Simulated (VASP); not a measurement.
Input of a VASP 6.6.1 run:

The input INCAR:

```
ALGO     = Normal         # electronic algorithm
DIPOL    = 0.5 0.5 0.500
EDIFF    = 1E-6           # SCF threshold, eV
ENCUT    = 400            # plane-wave cutoff, eV
GGA      = CA             # functional
GGA_COMPAT= F            
IDIPOL   = 3            
ISIF     = 2              # what is computed and relaxed
ISMEAR   = 1              # smearing method
LASPH    = T              # aspherical terms in the spheres
LCHARG   = F              # write CHGCAR
LDIPOL   = T            
LREAL    = F              # projectors in reciprocal space
LWAVE    = F              # write WAVECAR
NBANDS   = 42             # bands
NELM     = 120            # most SCF steps
NELMDL   = -8           
PREC     = Accurate       # precision mode
SIGMA    = 0.1            # smearing width, eV
```

File KPOINTS:

```
k-points
0
Gamma
  4 5 1
```

File POSCAR:

```
YAu
1.0
    5.0331860685      0.0000000000      0.0000000000
    0.0000000000      3.5590000000      0.0000000000
    0.0000000000      0.0000000000     17.0331860685
Y Au
3 3
Direct
    0.5000000000      0.5000000000      0.3522535347
    0.0000000000      0.5000000000      0.5000000000
    0.5000000000      0.5000000000      0.6477464653
    0.0000000000      0.0000000000      0.3522535347
    0.5000000000      0.0000000000      0.5000000000
    0.0000000000      0.0000000000      0.6477464653
```

Potentials or basis: VASP PAW LDA potentials, release 64 (Y_sv, Au).

Command:

```console
$ cat potpaw_LDA.64/Y_sv/POTCAR potpaw_LDA.64/Au/POTCAR > POTCAR
$ mpirun -np 1 vasp_std > vasp.out
```

Problem. What does it give for the largest force?

Solution. 0.866 eV/Å.

Problem. What does it give for the band gap on the k mesh?

Solution. Zero (bands 33 and 34 overlap by 0.57 eV).

Forces on the atoms (eV/Å):
```
Y    0.000  0.000  0.117
Y    0.000  0.000  0.000
Y    0.000  0.000 -0.117
Au   0.000  0.000  0.866
Au   0.000  0.000  0.000
Au   0.000  0.000 -0.866
```

Caveat: spin-orbit coupling is left out, which moves the levels of the heavy elements.

Cost: the LDA single point behind this (6 atoms in its input) needed 4.2 min (wall time) on one MPI rank of Intel Xeon 8481C. The host was shared with other jobs.
